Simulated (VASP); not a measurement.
# Ni (Fm-3m) in VASP: notebook

Ni is run at these levels: PBE; tasks: single point.

All numbers are computed with VASP 6.6.1; they aren't measurements. Logs are shortened: lines on timing, memory, paths and dates and some standing lists are left out, and cuts for length are marked.

**1. The cell of the first run**

Symmetry: Fm-3m, No. 225, cubic system. The conventional cell has a = 3.476 Å, b = 3.476 Å, c = 3.476 Å, α = 90.00°, β = 90.00°, γ = 90.00°. Within 3.2 Å of Ni (site symmetry m-3m) lie 12 Ni at 2.46 Å.

**2. Single point, PBE (10.50 Å³/atom)**

File INCAR:

```
SYSTEM = Ni
ALGO = Normal ; EDIFF = 1E-6
ENCUT = 600 ; GGA = PE
GGA_COMPAT = .False. ; ISIF = 2
ISMEAR = 0 ; LASPH = .True.
LCHARG = .True. ; LELF = .True.
LREAL = .False. ; LVHAR = .True.
LWAVE = .False. ; NBANDS = 11
NELM = 120 ; PREC = Accurate
SIGMA = 0.1
```

File KPOINTS:

```
k-points
0
Gamma
  20 20 20
  0 0 0
```

File POSCAR:

```
Ni
1.0
    0.0000000000      1.7379616291      1.7379616291
    1.7379616291      0.0000000000      1.7379616291
    1.7379616291      1.7379616291      0.0000000000
Ni
1
Direct
    0.0000000000      0.0000000000      0.0000000000
```

Potentials or basis: VASP PAW PBE potentials, release 64 (Ni).

On the command line:

```sh
cat potpaw_PBE.64/Ni/POTCAR > POTCAR
mpirun -np 1 vasp_std > vasp.out
```

OUTCAR:

```text
SYSTEM = Ni
   EDIFF = 1E-6
   ENCUT = 600
   GGA = PE
   ISIF = 2
   ISMEAR = 0
   LASPH = .True.
   LREAL = .False.
   NELM = 120
   PREC = Accurate

 ion  position               nearest neighbor table
   1  0.000  0.000  0.000-

  LATTYP: Found a face centered cubic cell.
 ALAT       =     3.4759232582

  Lattice vectors:

 A1 = (   0.0000000000,   1.7379616291,   1.7379616291)
 A2 = (   1.7379616291,   0.0000000000,   1.7379616291)
 A3 = (   1.7379616291,   1.7379616291,   0.0000000000)

Analysis of symmetry for initial positions (statically):
=====================================================================
 Subroutine PRICEL returns:
 Original cell was already a primitive cell.

 Routine SETGRP: Setting up the symmetry group for a
 face centered cubic supercell.

 Subroutine GETGRP returns: Found 48 space group operations
 (whereof 48 operations were pure point group operations)
 out of a pool of 48 trial point group operations.

The static configuration has the point symmetry O_h .

Analysis of symmetry for dynamics (positions and initial velocities):
=====================================================================
 Subroutine PRICEL returns:
 Original cell was already a primitive cell.

 Routine SETGRP: Setting up the symmetry group for a
 face centered cubic supercell.

 Subroutine GETGRP returns: Found 48 space group operations
 (whereof 48 operations were pure point group operations)
 out of a pool of 48 trial point group operations.

The dynamic configuration has the point symmetry O_h .

 Subroutine INISYM returns: Found 48 space group operations
 (whereof 48 operations are pure point group operations),
 and found     1 'primitive' translations

----------------------------------------------------------------------------------------

                                     Primitive cell

  volume of cell :      10.4991

  direct lattice vectors                    reciprocal lattice vectors
     0.000000000  1.737961629  1.737961629    -0.287693348  0.287693348  0.287693348
     1.737961629  0.000000000  1.737961629     0.287693348 -0.287693348  0.287693348
     1.737961629  1.737961629  0.000000000     0.287693348  0.287693348 -0.287693348

  length of vectors
     2.457848907  2.457848907  2.457848907     0.498299496  0.498299496  0.498299496

  position of ions in fractional coordinates (direct lattice)
     0.000000000  0.000000000  0.000000000

  ion indices of the primitive-cell ions
   primitive index   ion index
                 1           1

----------------------------------------------------------------------------------------

 KPOINTS: k-points

Automatic generation of k-mesh.
 Grid dimensions read from file:
 generate k-points for:   20   20   20

 Generating k-lattice:

  Cartesian coordinates                     Fractional coordinates (reciprocal lattice)
    -0.014384667  0.014384667  0.014384667     0.050000000  0.000000000  0.000000000
     0.014384667 -0.014384667  0.014384667     0.000000000  0.050000000  0.000000000
     0.014384667  0.014384667 -0.014384667     0.000000000  0.000000000  0.050000000

  Length of vectors
     0.024914975  0.024914975  0.024914975

  Shift w.r.t. Gamma in fractional coordinates (k-lattice)
     0.000000000  0.000000000  0.000000000

 Subroutine IBZKPT returns following result:
 ===========================================

 Found    256 irreducible k-points:

 Following reciprocal coordinates:
            Coordinates               Weight
  0.000000  0.000000  0.000000      1.000000
  0.050000  0.000000  0.000000      8.000000
  0.100000  0.000000  0.000000      8.000000
  0.150000  0.000000  0.000000      8.000000
  0.200000  0.000000  0.000000      8.000000
  0.250000  0.000000  0.000000      8.000000
[... 16 lines left out ...]
 -0.400000  0.050000  0.000000     24.000000
 -0.350000  0.050000  0.000000     24.000000
 [... further k-points ...]
   k-points           NKPTS =    256   k-points in BZ     NKDIM =    256   number of bands    NBANDS=     11
   number of dos      NEDOS =    301   number of ions     NIONS =      1
   total plane-waves  NPLWV =   8000
   dimension x,y,z NGX =    20 NGY =   20 NGZ =   20
   dimension x,y,z NGXF=    40 NGYF=   40 NGZF=   40
   ions per type =               1
   NGX,Y,Z   is equivalent  to a cutoff of  13.53, 13.53, 13.53 a.u.
   NGXF,Y,Z  is equivalent  to a cutoff of  27.06, 27.06, 27.06 a.u.
 SYSTEM =  Ni
   PREC   = accura    normal or accurate (medium, high low for compatibility)
   ISTART =      0    job   : 0-new  1-cont  2-samecut
   ICHARG =      2    charge: 1-file 2-atom 10-const
   ISPIN  =      1    spin polarized calculation?
   LNONCOLLINEAR =      F non collinear calculations
   LSORBIT =      F    spin-orbit coupling
   LASPH  =      T    aspherical Exc in radial PAW
   ENCUT  =  600.0 eV  44.10 Ry    6.64 a.u.   4.91  4.91  4.91*2*pi/ulx,y,z
   NELM   =    120;   NELMIN=  2; NELMDL= -5     # of ELM steps
   EDIFF  = 0.1E-05   stopping-criterion for ELM
   LREAL  =      F    real-space projection
   EDIFFG = 0.1E-04   stopping-criterion for IOM
   NSW    =      0    number of steps for IOM
   IBRION =     -1    ionic relax: 0-MD 1-quasi-New 2-CG
   NFREE  =      0    steps in history (QN), initial steepest desc. (CG)
   ISIF   =      2    stress and relaxation
   ISYM   =      2    0-nonsym 1-usesym 2-fastsym
   POTIM  = 0.5000    time-step for ionic-motion
   TEBEG  =    0.0;   TEEND  =   0.0 temperature during run
   PSTRESS=    0.0 pullay stress
   NELECT =      10.0000    total number of electrons
   NUPDOWN=      -1.0000    fix difference up-down
   EMIN   =  10.00;   EMAX   =-10.00  energy-range for DOS
   EFERMI =   0.00;   METHOD = LEGACY
   ISMEAR =     0;   SIGMA  =   0.10  broadening in eV -4-tet -1-fermi 0-gaus
   EFERMI_NEDOS =   21; number of points for ismear=-14 and -15
   IALGO  =     38    algorithm
   IMIX   =      4    mixing-type and parameters
     AMIX     =   0.40;   BMIX     =  1.00
     AMIX_MAG =   1.60;   BMIX_MAG =  1.00
  volume/ion in A,a.u.               =      10.50        70.85
  Fermi-wavevector in a.u.,A,eV,Ry     =   1.610737  3.043852 35.299960  2.594474
  Thomas-Fermi vector in A             =   2.706239
   LORBIT       =      0    0 simple, 1 ext, 2 COOP (PROOUT), +10 PAW based schemes
   GGA     = PE    functional components
   LHFCALC =     F    Hartree Fock is set to
   AEXX    =    0.0000 exact exchange contribution
   IVDW    =     0    specifies the selected vdW correction
   LEPSILON=     F    determine dielectric tensor
   LRPA    =     F    only Hartree local field effects (RPA)
 non-spin polarized calculation
 Gauss-broadening in eV      SIGMA  =   0.10
  energy-cutoff  :      600.00
  volume of cell :       10.50
 maximum number of plane-waves:       360
   NGX =  9   NGY =  9   NGZ =  9

 number of electron      10.0000000 magnetization

 number of electron       9.9999999 magnetization

 Free energy of the ion-electron system (eV)
  ---------------------------------------------------
  ext. energy  EPLUGINS =         0.00000000
  ---------------------------------------------------
  free energy    TOTEN  =        -5.41681396 eV

  energy without entropy =       -5.39849915  energy(sigma->0) =       -5.40765656

 E-fermi :   9.6966     XC(G=0): -13.4656

 val. band max:        9.6938305356   @ k =  -0.4000   0.3500   0.1000
 cond. band min:       9.7008077617   @ k =  -0.4500   0.3000   0.0000
 fundamental gap:      0.0069772261
 Fermi energy:         9.6966045421

 k-point     1 :       0.0000    0.0000    0.0000
  band No.  band energies     occupation
      1       0.6123      2.00000
      2       7.7564      2.00000
      3       7.7564      2.00000
      4       7.7564      2.00000
      5       8.9140      2.00000
      6       8.9140      2.00000
      7      33.8365      0.00000
      8      38.0468      0.00000
      9      38.0468      0.00000
     10      38.0468      0.00000
     11      41.1766      0.00000

 k-point     2 :       0.0500    0.0000    0.0000
  band No.  band energies     occupation
      1       0.7130      2.00000
      2       7.7276      2.00000
      3       7.7801      2.00000
      4       7.7801      2.00000
      5       8.9035      2.00000
      6       8.9035      2.00000
      7      33.5803      0.00000
      8      36.6592      0.00000
      9      37.8203      0.00000
     10      37.8203      0.00000
     11      41.5129      0.00000

 k-point     3 :       0.1000    0.0000    0.0000
  band No.  band energies     occupation
      1       1.0116      2.00000
      2       7.6476      2.00000
      3       7.8437      2.00000
      4       7.8437      2.00000
      5       8.8794      2.00000
      6       8.8794      2.00000
      7      32.2621      0.00000
      8      35.2818      0.00000
      9      37.3363      0.00000
     10      37.3363      0.00000
     11      42.2295      0.00000

 k-point     4 :       0.1500    0.0000    0.0000
  band No.  band energies     occupation
      1       1.4968      2.00000
      2       7.5354      2.00000
      3       7.9225      2.00000
      4       7.9225      2.00000
      5       8.8658      2.00000
      6       8.8658      2.00000
      7      29.8932      0.00000
      8      34.7914      0.00000
      9      36.8214      0.00000
     10      36.8214      0.00000
     11      42.1427      0.00000
[... 239 lines left out ...]
 k-point    22 :      -0.4500    0.0500    0.0000
  band No.  band energies     occupation
      1       5.1227      2.00000
      2       7.6681      2.00000
      3       7.7486      2.00000
      4       8.8512      2.00000
      5       9.6414      1.56491
      6      10.2649      0.00000
      7      16.3272      0.00000
      8      31.8070      0.00000
      9      34.2017      0.00000
     10      34.9220      0.00000
     11      38.6238      0.00000

 k-point    23 :      -0.4000    0.0500    0.0000
  band No.  band energies     occupation
      1       4.9851      2.00000
      2       7.7130      2.00000
      3       7.7821      2.00000
      4       8.4037      2.00000
      5       9.5157      1.98949
      6       9.9491      0.00036
      7      17.5958      0.00000
      8      31.8311      0.00000
      9      34.2045      0.00000
     10      35.6699      0.00000
     11      38.3961      0.00000

 k-point    24 :      -0.3500    0.0500    0.0000
  band No.  band energies     occupation
      1       4.6424      2.00000
      2       7.7793      2.00000
      3       7.8217      2.00000
      4       7.8435      2.00000
      5       9.3344      2.00000
      6       9.6802      1.18372
      7      19.4493      0.00000
      8      31.9494      0.00000
      9      34.4524      0.00000
     10      36.5329      0.00000
     11      38.4056      0.00000

 [... further k-points ...]
[... 5 lines left out ...]
  --------------------------------------------------------------------------------------
  -------------------------------------------------------------------------------------
  Total        0.4253197      0.4253197      0.4253197      0.0000000      0.0000000      0.0000000
  in kB       64.9046083     64.9046083     64.9046083      0.0000000      0.0000000      0.0000000
  external PRESSURE =      64.9046083 kB  Pullay stress =       0.0000000 kB

 VOLUME and BASIS-vectors are now :
 -----------------------------------------------------------------------------
  energy-cutoff  :      600.00
  volume of cell :       10.50
      direct lattice vectors                 reciprocal lattice vectors
     0.000000000  1.737961629  1.737961629    -0.287693348  0.287693348  0.287693348
     1.737961629  0.000000000  1.737961629     0.287693348 -0.287693348  0.287693348
     1.737961629  1.737961629  0.000000000     0.287693348  0.287693348 -0.287693348

 POSITION                                       TOTAL-FORCE (eV/Angst)
 -----------------------------------------------------------------------------------
      0.00000      0.00000      0.00000        -0.000000     -0.000000     -0.000000
 -----------------------------------------------------------------------------------
    total drift:                                0.000000     -0.000000      0.000000

  FREE ENERGIE OF THE ION-ELECTRON SYSTEM (eV)
  ---------------------------------------------------
  free  energy   TOTEN  =        -5.4168139606 eV

  energy  without entropy=       -5.3984991531  energy(sigma->0) =       -5.40765656
```

Run time: 32 s. Hardware: 1 thread of Intel Xeon 8481C, shared host; peak memory 0.15 GiB.

What came out:

- Free energy: -5.4168 eV
- Pressure: 6.5 GPa
- Band gap on the k mesh: zero (bands 5 and 6 overlap by 1.02 eV)

Levels at points of the mesh, in eV from the Fermi level:
```csv
k point,band 3,band 4,band 5,band 6,band 7,band 8
"(0.00, 0.00, 0.00)",-1.94,-1.94,-0.78,-0.78,24.14,28.35
"(0.50, 0.00, 0.00)",-1.99,-0.20,-0.01,-0.01,6.33,22.62
"(0.50, 0.50, 0.00)",-0.02,0.19,0.19,2.65,9.86,15.36
```

Caveat: the cell stands under pressure; the run has no spin polarisation. Spin polarisation is off, so any magnetic state and its effect on volume and gap are missing.

(Continued in part 2 of 2.)
